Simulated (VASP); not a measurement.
# ZrB2 (P6/mmm) in VASP: further runs

ZrB2 is run at these levels: LDA; tasks: electric field gradients.

All numbers are computed with VASP 6.6.1; they aren't measurements. Logs are shortened: lines on timing, memory, paths and dates and some standing lists are left out, and cuts for length are marked.

### 1 The cell of the first run

Symmetry: P6/mmm, No. 191, hexagonal system. The conventional cell has a = 3.165 Å, b = 3.165 Å, c = 3.555 Å, α = 90.00°, β = 90.00°, γ = 120.00°. Within 3.4 Å of Zr (site symmetry 6/mmm) lie 12 B at 2.55 Å and 6 Zr at 3.16 Å. Within 2.4 Å of B (site symmetry -6m2) lie 3 B at 1.83 Å.

### 2 Electric field gradients, LDA (zz strain of +1 %)

The input, INCAR:

```
PREC = Accurate
ENCUT = 420
EDIFF = 1E-8
ISMEAR = -1
SIGMA = 0.05
LREAL = F
LASPH = T
NELM = 120
ALGO = Normal
ISIF = 2
LWAVE = F
LCHARG = F
GGA = CA
LEFG = T
NBANDS = 16
GGA_COMPAT = F
```

The input, KPOINTS:

```
Automatic mesh
0
Gamma
  12 12 9
```

The input, POSCAR:

```
ZrB2
1.0
    3.1649998255      0.0000000000      0.0000000000
   -1.5824999128      2.7409702519      0.0000000000
    0.0000000000      0.0000000000      3.5552000000
Zr B
1 2
Direct
    0.0000000000      0.0000000000      0.0000000000
    0.3333333333      0.6666666667      0.5000000000
    0.6666666667      0.3333333333      0.5000000000
```

Potentials or basis: VASP PAW LDA potentials, release 64 (Zr_sv, B).

Command:

```
> cat potpaw_LDA.64/Zr_sv/POTCAR potpaw_LDA.64/B/POTCAR > POTCAR
> mpirun -np 1 vasp_std > vasp.out
```

OUTCAR:

```text
PREC = Accurate
   ENCUT = 420
   EDIFF = 1E-8
   ISMEAR = -1
   LREAL = F
   LASPH = T
   NELM = 120
   ISIF = 2
   GGA = CA

 ion  position               nearest neighbor table
   1  0.000  0.000  0.000-   2 2.55   3 2.55   2 2.55   3 2.55   3 2.55   3 2.55   2 2.55   2 2.55
                             3 2.55   3 2.55   2 2.55   2 2.55
   2  0.333  0.667  0.500-   3 1.83   3 1.83   3 1.83   1 2.55   1 2.55   1 2.55   1 2.55   1 2.55
                             1 2.55
   3  0.667  0.333  0.500-   2 1.83   2 1.83   2 1.83   1 2.55   1 2.55   1 2.55   1 2.55   1 2.55
                             1 2.55

  LATTYP: Found a hexagonal cell.
 ALAT       =     3.1649998255
 C/A-ratio  =     1.1232860019

  Lattice vectors:

 A1 = (   3.1649998255,   0.0000000000,   0.0000000000)
 A2 = (  -1.5824999128,   2.7409702519,   0.0000000000)
 A3 = (   0.0000000000,   0.0000000000,   3.5552000000)

Analysis of symmetry for initial positions (statically):
=====================================================================
 Subroutine PRICEL returns:
 Original cell was already a primitive cell.

 Routine SETGRP: Setting up the symmetry group for a
 hexagonal supercell.

 Subroutine GETGRP returns: Found 24 space group operations
 (whereof 24 operations were pure point group operations)
 out of a pool of 24 trial point group operations.

The static configuration has the point symmetry D_6h.

Analysis of symmetry for dynamics (positions and initial velocities):
=====================================================================
 Subroutine PRICEL returns:
 Original cell was already a primitive cell.

 Routine SETGRP: Setting up the symmetry group for a
 hexagonal supercell.

 Subroutine GETGRP returns: Found 24 space group operations
 (whereof 24 operations were pure point group operations)
 out of a pool of 24 trial point group operations.

The dynamic configuration has the point symmetry D_6h.

 Subroutine INISYM returns: Found 24 space group operations
 (whereof 24 operations are pure point group operations),
 and found     1 'primitive' translations

[... 138 lines left out ...]
  ext. energy  EPLUGINS =         0.00000000
  ---------------------------------------------------
  free energy    TOTEN  =       -27.45198539 eV

  energy without entropy =      -27.44996379  energy(sigma->0) =      -27.45097459

 E-fermi :  10.4916     XC(G=0): -12.5713

 val. band max:       10.4903288293   @ k =   0.1667   0.1667   0.1111
 cond. band min:      10.5496186305   @ k =   0.1667   0.1667   0.2222
 fundamental gap:      0.0592898013
 Fermi energy:        10.4916182927

 k-point     1 :       0.0000    0.0000    0.0000
  band No.  band energies     occupation
      1     -37.9449      2.00000
      2     -16.2931      2.00000
      3     -15.7132      2.00000
      4     -15.7132      2.00000
      5      -2.1319      2.00000
      6       7.8143      2.00000
[... 433 lines left out ...]
      3     -16.1953      2.00000
      4     -15.8746      2.00000
      5      -0.0892      2.00000
      6       4.0812      2.00000
[... 8 lines left out ...]
     15      18.0359      0.00000
     16      20.9537      0.00000

 [... further k-points ...]

------------------------ aborting loop because EDIFF is reached ----------------------------------------

  FORCE on cell =-STRESS in cart. coord.  units (eV):
  Direction    XX          YY          ZZ          XY          YZ          ZX
  --------------------------------------------------------------------------------------
  -------------------------------------------------------------------------------------
  Total       -1.5967724     -1.5967724     -1.9695151      0.0000000     -0.0000000      0.0000000
  in kB      -82.9490738    -82.9490738   -102.3123019      0.0000000     -0.0000000      0.0000000
  external PRESSURE =     -89.4034832 kB  Pullay stress =       0.0000000 kB

 VOLUME and BASIS-vectors are now :
 -----------------------------------------------------------------------------
  energy-cutoff  :      420.00
  volume of cell :       30.84
      direct lattice vectors                 reciprocal lattice vectors
     3.164999825  0.000000000  0.000000000     0.315955784  0.182417157  0.000000000
    -1.582499913  2.740970252  0.000000000     0.000000000  0.364834313  0.000000000
     0.000000000  0.000000000  3.555200000     0.000000000  0.000000000  0.281278128

 POSITION                                       TOTAL-FORCE (eV/Angst)
 -----------------------------------------------------------------------------------
      0.00000      0.00000      0.00000         0.000000      0.000000      0.000000
     -0.00000      1.82731      1.77760         0.000000     -0.000000      0.000000
      1.58250      0.91366      1.77760        -0.000000      0.000000      0.000000
 -----------------------------------------------------------------------------------
    total drift:                               -0.000000      0.000000      0.000000

  FREE ENERGIE OF THE ION-ELECTRON SYSTEM (eV)
  ---------------------------------------------------
  free  energy   TOTEN  =       -27.4519853947 eV

  energy  without entropy=      -27.4499637859  energy(sigma->0) =      -27.45097459

 Electric field gradients (V/A^2)
---------------------------------------------------------------------
 ion       V_xx      V_yy      V_zz      V_xy      V_xz      V_yz
---------------------------------------------------------------------
   1     -23.041   -23.041    46.082    -0.000    -0.000    -0.000
   2      -1.167    -1.167     2.334    -0.000     0.000    -0.000
   3      -1.167    -1.167     2.334    -0.000     0.000     0.000
---------------------------------------------------------------------

 Electric field gradients after diagonalization (V/A^2)
 (convention: |V_zz| > |V_xx| > |V_yy|)
----------------------------------------------------------------------
 ion       V_xx      V_yy      V_zz     asymmetry (V_yy - V_xx)/ V_zz
----------------------------------------------------------------------
   1     -23.041   -23.041    46.082       0.000
   2      -1.167    -1.167     2.334       0.000
   3      -1.167    -1.167     2.334       0.000
----------------------------------------------------------------------

           NMR quadrupolar parameters

 Cq : quadrupolar parameter    Cq=e*Q*V_zz/h
 eta: asymmetry parameters     (V_yy - V_xx)/ V_zz
 Q  : nuclear electric quadrupole moment in mb (millibarn)
----------------------------------------------------------------------
 ion       Cq(MHz)       eta       Q (mb)
----------------------------------------------------------------------
   1       0.111       0.000       1.000
   2       0.006       0.000       1.000
   3       0.006       0.000       1.000
----------------------------------------------------------------------
```

OSZICAR:

```text
N       E                     dE             d eps       ncg     rms          rms(c)
DAV:   1     0.815026069768E+02    0.81503E+02   -0.85181E+03  3064   0.954E+02
DAV:   2    -0.270057797581E+02   -0.10851E+03   -0.10431E+03  4032   0.264E+02
DAV:   3    -0.302143903588E+02   -0.32086E+01   -0.31968E+01  4448   0.393E+01
DAV:   4    -0.302643934257E+02   -0.50003E-01   -0.49994E-01  3840   0.461E+00
DAV:   5    -0.302658489546E+02   -0.14555E-02   -0.14555E-02  4464   0.494E-01    0.213E+01
DAV:   6    -0.275054469580E+02    0.27604E+01   -0.62862E+00  3936   0.163E+01    0.847E+00
DAV:   7    -0.274573702811E+02    0.48077E-01   -0.60295E-01  4128   0.473E+00    0.330E+00
DAV:   8    -0.274565648575E+02    0.80542E-03   -0.99897E-02  3680   0.248E+00    0.376E-01
DAV:   9    -0.274522957356E+02    0.42691E-02   -0.20264E-02  3792   0.105E+00    0.181E-01
DAV:  10    -0.274519816274E+02    0.31411E-03   -0.16236E-03  3600   0.360E-01    0.418E-02
DAV:  11    -0.274519867576E+02   -0.51302E-05   -0.53128E-05  3912   0.675E-02    0.104E-02
DAV:  12    -0.274519856300E+02    0.11275E-05   -0.27932E-06  3792   0.142E-02    0.618E-03
DAV:  13    -0.274519853908E+02    0.23919E-06   -0.47224E-07  4584   0.595E-03    0.113E-03
DAV:  14    -0.274519853947E+02   -0.38312E-08   -0.23699E-08  3376   0.131E-03
   1 F= -.27451985E+02 E0= -.27450975E+02  d E =-.202161E-02
```

It took 24 s on 1 thread of Intel Xeon 8481C, shared host; peak memory 0.15 GiB.

What came out:

- Free energy: -27.4520 eV
- Pressure: -8.9 GPa
- Band gap on the k mesh: zero (bands 9 and 10 overlap by 1.34 eV)
- Largest electric field gradient by atom: Zr +46.1; B +2.3 V/Å²

Levels at points of the mesh, in eV from the Fermi level:
| k point | band 7 | band 8 | band 9 | band 10 | band 11 | band 12 |
| --- | --- | --- | --- | --- | --- | --- |
| (0.00, 0.00, 0.00) | -2.63 | -2.63 | -2.42 | 3.29 | 3.29 | 4.00 |
| (0.50, 0.00, 0.00) | -3.99 | -3.08 | -2.74 | 2.15 | 2.20 | 4.88 |

Electric field gradients, principal values (V/Å²):
```
atom    least   middle  greatest (by size)
1 Zr  -23.041  -23.041              46.082
 2 B   -1.167   -1.167               2.334
 3 B   -1.167   -1.167               2.334
```

Caveat: the cell differs from its parent crystal (zz strain of +1 %); the cell stands under tension; without QUAD_EFG the Cq values of the log hold for a quadrupole moment of 1 mb, not for the nuclei.

### 3 Electric field gradients, LDA (zz strain of +3 %)

The input, INCAR:

```
SYSTEM = ZrB2
PREC = Accurate ; ENCUT = 420
EDIFF = 1E-8 ; ISMEAR = -1
SIGMA = 0.05 ; LREAL = .FALSE.
LASPH = .TRUE. ; NELM = 120
ALGO = Normal ; ISIF = 2
LWAVE = .FALSE. ; LCHARG = .FALSE.
GGA = CA ; LEFG = .TRUE.
NBANDS = 16 ; GGA_COMPAT = .FALSE.
```

The input, KPOINTS:

```
Automatic mesh
0
G
  12 12 9
  0 0 0
```

Edit POSCAR of step 2 so:

```diff
@@ -4,3 +4,3 @@
    -1.5824999128      2.7409702519      0.0000000000
-    0.0000000000      0.0000000000      3.5552000000
+    0.0000000000      0.0000000000      3.6256000000
 Zr B
```

Potentials or basis: VASP PAW LDA potentials, release 64 (Zr_sv, B).

Command:

```
> cat potpaw_LDA.64/Zr_sv/POTCAR potpaw_LDA.64/B/POTCAR > POTCAR
> mpirun -np 1 vasp_std > vasp.out
```

OUTCAR:

```text
SYSTEM = ZrB2
   PREC = Accurate
   ENCUT = 420
   EDIFF = 1E-8
   ISMEAR = -1
   LREAL = .FALSE.
   LASPH = .TRUE.
   NELM = 120
   ISIF = 2
   GGA = CA

 ion  position               nearest neighbor table
   1  0.000  0.000  0.000-   2 2.57   3 2.57   2 2.57   3 2.57   3 2.57   3 2.57   2 2.57   2 2.57
                             3 2.57   3 2.57   2 2.57   2 2.57
   2  0.333  0.667  0.500-   3 1.83   3 1.83   3 1.83   1 2.57   1 2.57   1 2.57   1 2.57   1 2.57
                             1 2.57
   3  0.667  0.333  0.500-   2 1.83   2 1.83   2 1.83   1 2.57   1 2.57   1 2.57   1 2.57   1 2.57
                             1 2.57

  LATTYP: Found a hexagonal cell.
[... 685 lines left out ...]
 ion       V_xx      V_yy      V_zz      V_xy      V_xz      V_yz
---------------------------------------------------------------------
   1     -23.989   -23.989    47.977    -0.000     0.000    -0.000
   2      -1.747    -1.747     3.494    -0.000     0.000    -0.000
   3      -1.747    -1.747     3.494    -0.000     0.000     0.000
---------------------------------------------------------------------

 Electric field gradients after diagonalization (V/A^2)
 (convention: |V_zz| > |V_xx| > |V_yy|)
----------------------------------------------------------------------
 ion       V_xx      V_yy      V_zz     asymmetry (V_yy - V_xx)/ V_zz
----------------------------------------------------------------------
   1     -23.989   -23.988    47.977       0.000
   2      -1.747    -1.747     3.494       0.000
   3      -1.747    -1.747     3.494       0.000
----------------------------------------------------------------------

           NMR quadrupolar parameters

 Cq : quadrupolar parameter    Cq=e*Q*V_zz/h
 eta: asymmetry parameters     (V_yy - V_xx)/ V_zz
 Q  : nuclear electric quadrupole moment in mb (millibarn)
----------------------------------------------------------------------
 ion       Cq(MHz)       eta       Q (mb)
----------------------------------------------------------------------
   1       0.116       0.000       1.000
   2       0.008       0.000       1.000
   3       0.008       0.000       1.000
----------------------------------------------------------------------
```

OSZICAR:

```text
N       E                     dE             d eps       ncg     rms          rms(c)
DAV:   1     0.810591216772E+02    0.81059E+02   -0.84515E+03  3040   0.949E+02
DAV:   2    -0.271106466554E+02   -0.10817E+03   -0.10474E+03  4024   0.263E+02
DAV:   3    -0.302227497799E+02   -0.31121E+01   -0.31014E+01  4664   0.382E+01
DAV:   4    -0.302665432042E+02   -0.43793E-01   -0.43788E-01  3688   0.418E+00
DAV:   5    -0.302675432794E+02   -0.10001E-02   -0.10001E-02  4576   0.428E-01    0.202E+01
DAV:   6    -0.274466408830E+02    0.28209E+01   -0.66244E+00  3960   0.164E+01    0.795E+00
DAV:   7    -0.274043160776E+02    0.42325E-01   -0.57257E-01  4088   0.461E+00    0.322E+00
DAV:   8    -0.274021528564E+02    0.21632E-02   -0.93393E-02  3696   0.233E+00    0.356E-01
DAV:   9    -0.273983516472E+02    0.38012E-02   -0.18511E-02  3848   0.963E-01    0.179E-01
DAV:  10    -0.273980548407E+02    0.29681E-03   -0.17162E-03  3632   0.370E-01    0.426E-02
DAV:  11    -0.273980567611E+02   -0.19204E-05   -0.59190E-05  3832   0.706E-02    0.968E-03
DAV:  12    -0.273980556040E+02    0.11571E-05   -0.33514E-06  3712   0.154E-02    0.658E-03
DAV:  13    -0.273980553628E+02    0.24123E-06   -0.50290E-07  4288   0.635E-03    0.992E-04
DAV:  14    -0.273980553690E+02   -0.62000E-08   -0.28540E-08  3400   0.131E-03
   1 F= -.27398055E+02 E0= -.27396884E+02  d E =-.234178E-02
```

stdout:

```text
POSCAR found type information on POSCAR ZrB
 POSCAR found :  2 types and       3 ions
 scaLAPACK will be used
 LDA part: xc-table for (Slater(with rela. corr.)+CA(PZ))
 , standard interpolation
 POSCAR, INCAR and KPOINTS ok, starting setup
 FFT: planning ... GRIDC
 FFT: planning ... GRID_SOFT
 FFT: planning ... GRID
 WAVECAR not read
 entering main loop
ion   1

ion   2

ion   3
```

It took 23 s on 1 thread of Intel Xeon 8481C, shared host; peak memory 0.15 GiB.

What came out:

```yaml
Free_energy: -27.3981 eV
Pressure: -12.8 GPa
Band_gap_on_the_k_mesh: zero (bands 9 and 10 overlap by 1.21 eV)
Largest_electric_field_gradient_by_atom: Zr +48.0; B +3.5 V/Å²
```

Levels at points of the mesh, in eV from the Fermi level:
| k point | band 7 | band 8 | band 9 | band 10 | band 11 | band 12 |
| --- | --- | --- | --- | --- | --- | --- |
| (0.00, 0.00, 0.00) | -2.57 | -2.45 | -2.45 | 3.23 | 3.23 | 3.76 |
| (0.50, 0.00, 0.00) | -4.02 | -3.00 | -2.67 | 2.08 | 2.14 | 4.78 |

Electric field gradients, principal values (V/Å²):
| atom | least | middle | greatest (by size) |
| --- | --- | --- | --- |
| 1 Zr | -23.988 | -23.989 | 47.977 |
| 2 B | -1.747 | -1.747 | 3.494 |
| 3 B | -1.747 | -1.747 | 3.494 |

Caveat: the cell differs from its parent crystal (zz strain of +3 %); the stress differs along the axes, from -18 to -10 GPa; without QUAD_EFG the Cq values of the log hold for a quadrupole moment of 1 mb, not for the nuclei.

The gap in the log of VASP goes by the Fermi energy; the results here count the filled bands.